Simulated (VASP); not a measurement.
# Sn2PbO3 (P-3m1) in VASP: single point with PBE

Aim: the single point of Sn2PbO3 with PBE.

All numbers are computed with VASP 6.6.1; they aren't measurements. Logs are shortened: lines on timing, memory, paths and dates and some standing lists are left out, and cuts for length are marked.

## 1. The cell of the first run

Symmetry: P-3m1, No. 164, trigonal system. Conventional cell: a = 6.081 Å, b = 6.081 Å, c = 3.931 Å, α = 90.00°, β = 90.00°, γ = 120.00°. Sn (site symmetry 3m) has 3 O at 2.03 Å within 2.7 Å. Within 4.8 Å of Pb (site symmetry -3m) lie 12 O at 3.62 Å and 12 Sn at 3.64 to 4.61 Å and 2 Pb at 3.93 Å. Within 2.7 Å of O (site symmetry 2/m) lie 2 Sn at 2.03 Å.

The cell was generated, and may not be a known phase.

## 2. Single point, PBE

The input, INCAR:

```
SYSTEM = Sn2PbO3
PREC = Accurate
ENCUT = 600
EDIFF = 1E-6
ISMEAR = 0
SIGMA = 0.15
LREAL = .False.
LASPH = .True.
NELM = 120
ALGO = Normal
ISIF = 2
LWAVE = .False.
LCHARG = .True.
GGA = PE
LELF = .True.
LVHAR = .True.
NBANDS = 39
GGA_COMPAT = .False.
```

The input, KPOINTS:

```
regular mesh
0
Gamma
  3 3 3
  0 0 0
```

The input, POSCAR:

```
Sn2PbO3
1.0
    6.0807993907      0.0000000000      0.0000000000
   -3.0403996953      5.2661267477      0.0000000000
    0.0000000000      0.0000000000      3.9307933774
Sn Pb O
2 1 3
Direct
    0.6666666667      0.3333333333      0.2584751975
    0.3333333333      0.6666666667      0.7415248025
    0.0000000000      0.0000000000      0.5000000000
    0.5000000000      0.0000000000      0.0000000000
    0.0000000000      0.5000000000      0.0000000000
    0.5000000000      0.5000000000      0.0000000000
```

Potentials or basis: VASP PAW PBE potentials, release 64 (Sn_d, Pb_d, O).

Run with:

```console
cat potpaw_PBE.64/Sn_d/POTCAR potpaw_PBE.64/Pb_d/POTCAR potpaw_PBE.64/O/POTCAR > POTCAR
mpirun -np 1 vasp_std > vasp.out
```

OUTCAR:

```text
SYSTEM = Sn2PbO3
   PREC = Accurate
   ENCUT = 600
   EDIFF = 1E-6
   ISMEAR = 0
   LREAL = .False.
   LASPH = .True.
   NELM = 120
   ISIF = 2
   GGA = PE

 ion  position               nearest neighbor table
   1  0.667  0.333  0.258-   5 2.03   4 2.03   6 2.03   3 3.64   3 3.64   3 3.64
   2  0.333  0.667  0.742-   5 2.03   4 2.03   6 2.03   3 3.64   3 3.64   3 3.64
   3  0.000  0.000  0.500-   1 3.64   2 3.64   1 3.64   2 3.64   1 3.64   2 3.64
   4  0.500  0.000  0.000-   1 2.03   2 2.03
   5  0.000  0.500  0.000-   1 2.03   2 2.03
   6  0.500  0.500  0.000-   1 2.03   2 2.03

  LATTYP: Found a hexagonal cell.
 ALAT       =     6.0807993907
 C/A-ratio  =     0.6464270772

  Lattice vectors:

 A1 = (   6.0807993907,   0.0000000000,   0.0000000000)
 A2 = (  -3.0403996953,   5.2661267477,   0.0000000000)
 A3 = (   0.0000000000,   0.0000000000,   3.9307933774)

Analysis of symmetry for initial positions (statically):
=====================================================================
 Subroutine PRICEL returns:
 Original cell was already a primitive cell.

 Routine SETGRP: Setting up the symmetry group for a
 hexagonal supercell.

 Subroutine GETGRP returns: Found 12 space group operations
 (whereof 12 operations were pure point group operations)
 out of a pool of 24 trial point group operations.

The static configuration has the point symmetry D_3d.

Analysis of symmetry for dynamics (positions and initial velocities):
=====================================================================
 Subroutine PRICEL returns:
 Original cell was already a primitive cell.

 Routine SETGRP: Setting up the symmetry group for a
 hexagonal supercell.

 Subroutine GETGRP returns: Found 12 space group operations
 (whereof 12 operations were pure point group operations)
 out of a pool of 24 trial point group operations.

The dynamic configuration has the point symmetry D_3d.

 Subroutine INISYM returns: Found 12 space group operations
 (whereof 12 operations are pure point group operations),
 and found     1 'primitive' translations

----------------------------------------------------------------------------------------

                                     Primitive cell

  volume of cell :     125.8729

  direct lattice vectors                    reciprocal lattice vectors
     6.080799391  0.000000000  0.000000000     0.164452062  0.094946442  0.000000000
    -3.040399695  5.266126748  0.000000000     0.000000000  0.189892885  0.000000000
     0.000000000  0.000000000  3.930793377     0.000000000  0.000000000  0.254401568

  length of vectors
     6.080799391  6.080799391  3.930793377     0.189892885  0.189892885  0.254401568

  position of ions in fractional coordinates (direct lattice)
     0.666666667  0.333333333  0.258475197
     0.333333333  0.666666667  0.741524803
     0.000000000  0.000000000  0.500000000
     0.500000000  0.000000000  0.000000000
     0.000000000  0.500000000  0.000000000
     0.500000000  0.500000000  0.000000000

  ion indices of the primitive-cell ions
   primitive index   ion index
                 1           1
                 2           2
                 3           3
                 4           4
                 5           5
                 6           6

----------------------------------------------------------------------------------------

 KPOINTS: regular mesh

Automatic generation of k-mesh.
 Grid dimensions read from file:
 generate k-points for:    3    3    3

 Generating k-lattice:

  Cartesian coordinates                     Fractional coordinates (reciprocal lattice)
     0.054817354  0.031648814  0.000000000     0.333333333  0.000000000  0.000000000
     0.000000000  0.063297628  0.000000000     0.000000000  0.333333333  0.000000000
     0.000000000  0.000000000  0.084800523     0.000000000  0.000000000  0.333333333

  Length of vectors
     0.063297628  0.063297628  0.084800523

  Shift w.r.t. Gamma in fractional coordinates (k-lattice)
     0.000000000  0.000000000  0.000000000

 Subroutine IBZKPT returns following result:
 ===========================================

 Found      7 irreducible k-points:

 Following reciprocal coordinates:
            Coordinates               Weight
  0.000000  0.000000  0.000000      1.000000
  0.333333  0.000000  0.000000      6.000000
  0.333333  0.333333  0.000000      2.000000
  0.000000  0.000000  0.333333      2.000000
  0.333333  0.000000  0.333333      6.000000
  0.000000  0.333333  0.333333      6.000000
  0.333333  0.333333  0.333333      4.000000
   k-points           NKPTS =      7   k-points in BZ     NKDIM =      7   number of bands    NBANDS=     39
   number of dos      NEDOS =    301   number of ions     NIONS =      6
   total plane-waves  NPLWV =  80000
   dimension x,y,z NGX =    50 NGY =   50 NGZ =   32
   dimension x,y,z NGXF=   100 NGYF=  100 NGZF=   64
   ions per type =               2   1   3
   NGX,Y,Z   is equivalent  to a cutoff of  13.67, 13.67, 13.53 a.u.
   NGXF,Y,Z  is equivalent  to a cutoff of  27.34, 27.34, 27.07 a.u.
 SYSTEM =  Sn2PbO3
   PREC   = accura    normal or accurate (medium, high low for compatibility)
   ISTART =      0    job   : 0-new  1-cont  2-samecut
   ICHARG =      2    charge: 1-file 2-atom 10-const
   ISPIN  =      1    spin polarized calculation?
   LNONCOLLINEAR =      F non collinear calculations
   LSORBIT =      F    spin-orbit coupling
   LASPH  =      T    aspherical Exc in radial PAW
   ENCUT  =  600.0 eV  44.10 Ry    6.64 a.u.  12.14 12.14  7.85*2*pi/ulx,y,z
   NELM   =    120;   NELMIN=  2; NELMDL= -5     # of ELM steps
   EDIFF  = 0.1E-05   stopping-criterion for ELM
   LREAL  =      F    real-space projection
   EDIFFG = 0.1E-04   stopping-criterion for IOM
   NSW    =      0    number of steps for IOM
   IBRION =     -1    ionic relax: 0-MD 1-quasi-New 2-CG
   NFREE  =      0    steps in history (QN), initial steepest desc. (CG)
   ISIF   =      2    stress and relaxation
   ISYM   =      2    0-nonsym 1-usesym 2-fastsym
   POTIM  = 0.5000    time-step for ionic-motion
   TEBEG  =    0.0;   TEEND  =   0.0 temperature during run
   PSTRESS=    0.0 pullay stress
   NELECT =      60.0000    total number of electrons
   NUPDOWN=      -1.0000    fix difference up-down
   EMIN   =  10.00;   EMAX   =-10.00  energy-range for DOS
   EFERMI =   0.00;   METHOD = LEGACY
   ISMEAR =     0;   SIGMA  =   0.15  broadening in eV -4-tet -1-fermi 0-gaus
   EFERMI_NEDOS =   21; number of points for ismear=-14 and -15
   IALGO  =     38    algorithm
   IMIX   =      4    mixing-type and parameters
     AMIX     =   0.40;   BMIX     =  1.00
     AMIX_MAG =   1.60;   BMIX_MAG =  1.00
  volume/ion in A,a.u.               =      20.98       141.57
  Fermi-wavevector in a.u.,A,eV,Ry     =   1.278835  2.416648 22.251226  1.635419
  Thomas-Fermi vector in A             =   2.411355
   LORBIT       =      0    0 simple, 1 ext, 2 COOP (PROOUT), +10 PAW based schemes
   GGA     = PE    functional components
   LHFCALC =     F    Hartree Fock is set to
   AEXX    =    0.0000 exact exchange contribution
   IVDW    =     0    specifies the selected vdW correction
   LEPSILON=     F    determine dielectric tensor
   LRPA    =     F    only Hartree local field effects (RPA)
 non-spin polarized calculation
 Gauss-broadening in eV      SIGMA  =   0.15
  energy-cutoff  :      600.00
  volume of cell :      125.87
 maximum number of plane-waves:      4224
 NGX is ok and might be reduce to    50
   NGX = 25   NGY = 25   NGZ = 15

 number of electron      59.9999996 magnetization

 Free energy of the ion-electron system (eV)
  ---------------------------------------------------
  ext. energy  EPLUGINS =         0.00000000
  ---------------------------------------------------
  free energy    TOTEN  =       -30.19706120 eV

  energy without entropy =      -30.17864500  energy(sigma->0) =      -30.18785310

 E-fermi :   4.8548     XC(G=0):  -9.5311

 val. band max:        4.6270076735   @ k =   0.3333   0.0000   0.3333
 cond. band min:       4.9873031322   @ k =   0.0000   0.3333   0.3333
 fundamental gap:      0.3602954587
 Fermi energy:         4.8548376850

 k-point     1 :       0.0000    0.0000    0.0000
  band No.  band energies     occupation
      1     -16.4243      2.00000
      2     -16.4243      2.00000
      3     -16.0152      2.00000
      4     -16.0152      2.00000
      5     -15.8673      2.00000
      6     -15.8638      2.00000
[... 31 lines left out ...]
     38      13.8167      0.00000
     39      13.8167      0.00000

 k-point     2 :       0.3333    0.0000    0.0000
  band No.  band energies     occupation
      1     -16.4259      2.00000
      2     -16.3592      2.00000
      3     -16.1294      2.00000
      4     -16.0125      2.00000
      5     -15.8645      2.00000
      6     -15.8589      2.00000
[... 31 lines left out ...]
     38      11.9806      0.00000
     39      12.6681      0.00000

 k-point     3 :       0.3333    0.3333    0.0000
  band No.  band energies     occupation
      1     -16.4277      2.00000
      2     -16.2554      2.00000
      3     -16.2554      2.00000
      4     -16.0092      2.00000
      5     -15.8603      2.00000
      6     -15.8602      2.00000
[... 31 lines left out ...]
     38      12.4946      0.00000
     39      12.4947      0.00000

 k-point     4 :       0.0000    0.0000    0.3333
  band No.  band energies     occupation
      1     -16.4431      2.00000
      2     -16.4431      2.00000
      3     -16.0123      2.00000
      4     -16.0123      2.00000
      5     -15.8670      2.00000
      6     -15.8670      2.00000
[... 31 lines left out ...]
     38      12.2772      0.00000
     39      13.3336      0.00000

 k-point     5 :       0.3333    0.0000    0.3333
  band No.  band energies     occupation
      1     -16.4427      2.00000
      2     -16.3715      2.00000
      3     -16.1389      2.00000
      4     -16.0122      2.00000
      5     -15.8656      2.00000
      6     -15.8585      2.00000
[... 31 lines left out ...]
     38      11.2492      0.00000
     39      12.4898      0.00000

 k-point     6 :       0.0000    0.3333    0.3333
  band No.  band energies     occupation
      1     -16.4409      2.00000
      2     -16.3752      2.00000
      3     -16.1350      2.00000
      4     -16.0146      2.00000
      5     -15.8644      2.00000
      6     -15.8586      2.00000
[... 31 lines left out ...]
     38      12.1310      0.00000
     39      12.3492      0.00000

 k-point     7 :       0.3333    0.3333    0.3333
  band No.  band energies     occupation
      1     -16.4404      2.00000
      2     -16.2665      2.00000
      3     -16.2665      2.00000
      4     -16.0149      2.00000
      5     -15.8582      2.00000
      6     -15.8547      2.00000
[... 31 lines left out ...]
     38      11.8322      0.00000
     39      11.8322      0.00000

------------------------ aborting loop because EDIFF is reached ----------------------------------------

  FORCE on cell =-STRESS in cart. coord.  units (eV):
  Direction    XX          YY          ZZ          XY          YZ          ZX
  --------------------------------------------------------------------------------------
  -------------------------------------------------------------------------------------
  Total        0.4719561      0.4719561     -0.0026421      0.0000000      0.0000000      0.0000000
  in kB        6.0073092      6.0073092     -0.0336304      0.0000000      0.0000000      0.0000000
  external PRESSURE =       3.9936627 kB  Pullay stress =       0.0000000 kB

 VOLUME and BASIS-vectors are now :
 -----------------------------------------------------------------------------
  energy-cutoff  :      600.00
  volume of cell :      125.87
      direct lattice vectors                 reciprocal lattice vectors
     6.080799391  0.000000000  0.000000000     0.164452062  0.094946442  0.000000000
    -3.040399695  5.266126748  0.000000000     0.000000000  0.189892885  0.000000000
     0.000000000  0.000000000  3.930793377     0.000000000  0.000000000  0.254401568

 POSITION                                       TOTAL-FORCE (eV/Angst)
 -----------------------------------------------------------------------------------
      3.04040      1.75538      1.01601        -0.000000      0.000000      0.050803
     -0.00000      3.51075      2.91478         0.000000     -0.000000     -0.050803
      0.00000      0.00000      1.96540        -0.000000      0.000000      0.000000
      3.04040      0.00000      0.00000        -0.000000      0.000000      0.000000
     -1.52020      2.63306      0.00000        -0.000000      0.000000      0.000000
      1.52020      2.63306      0.00000        -0.000000      0.000000      0.000000
 -----------------------------------------------------------------------------------
    total drift:                               -0.000000      0.000000     -0.000000

  FREE ENERGIE OF THE ION-ELECTRON SYSTEM (eV)
  ---------------------------------------------------
  free  energy   TOTEN  =       -30.1970612023 eV

  energy  without entropy=      -30.1786449999  energy(sigma->0) =      -30.18785310
```

Run time: 93 s. Hardware: 1 thread of Intel Xeon (Emerald Rapids), shared host; peak memory 0.28 GiB.

What came out:

* Free energy: -30.1971 eV
* Pressure: 0.4 GPa
* Largest force: 0.051 eV/Å
* Band gap on the k mesh: zero (bands 30 and 31 overlap by 0.43 eV)

Forces on the atoms (eV/Å):
```
Sn   0.000  0.000  0.051
Sn   0.000  0.000 -0.051
Pb   0.000  0.000  0.000
O    0.000  0.000  0.000
O    0.000  0.000  0.000
O    0.000  0.000  0.000
```

Caveat: the k points lie up to 0.53 Å⁻¹ apart; semilocal functionals underestimate gaps, and a narrow one can read as zero; spin-orbit coupling is left out, which moves the levels of the heavy elements.

The gap in the log of VASP goes by the Fermi energy; the results here count the filled bands.